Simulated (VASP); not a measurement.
## Ru: single point with PBE+D3(BJ)

The system is Ru.

```
Ru
1.0
    -1.50369    1.50369    1.50369
     1.50369   -1.50369    1.50369
     1.50369    1.50369   -1.50369
Ru
1
Direct
  0.00000 0.00000 0.00000
```

This isn't the form of Ru at room conditions, which is hcp.

```json
{
 "Program": "VASP 6.6.1",
 "Task": "single point",
 "Functional": "PBE",
 "Dispersion": "D3(BJ)",
 "Potentials or basis": "VASP PAW PBE potentials, release 64 (Ru_pv)",
 "Cutoff": "500 eV",
 "k mesh": "8 × 8 × 8",
 "Occupations": "gaussian, width 0.1 eV",
 "Spin": "no spin polarisation"
}
```

The pressure is 6.1 GPa and the band gap on the k mesh is zero (bands 7 and 8 overlap by 3.26 eV). The dispersion energy per atom is -0.623 eV.

Levels at points of the mesh, in eV from the Fermi level:
```tsv
k point	band 4	band 5	band 6	band 7	band 8	band 9	band 10	band 11
(0.00, 0.00, 0.00)	-8.19	-2.97	-2.97	-2.97	-0.15	-0.15	10.45	17.13
(0.50, 0.00, 0.00)	-6.44	-4.79	-0.16	0.34	1.16	2.48	10.42	10.55
(0.50, 0.50, 0.50)	-6.56	-6.56	1.84	1.84	1.84	9.44	9.44	9.44
```

Wall time 7 s on 1 thread of Intel Xeon 8481C, on a shared host, peak memory 0.13 GiB.

Caveat: the k points lie up to 0.37 Å⁻¹ apart, too coarse for converged energies and pressures of a metal.
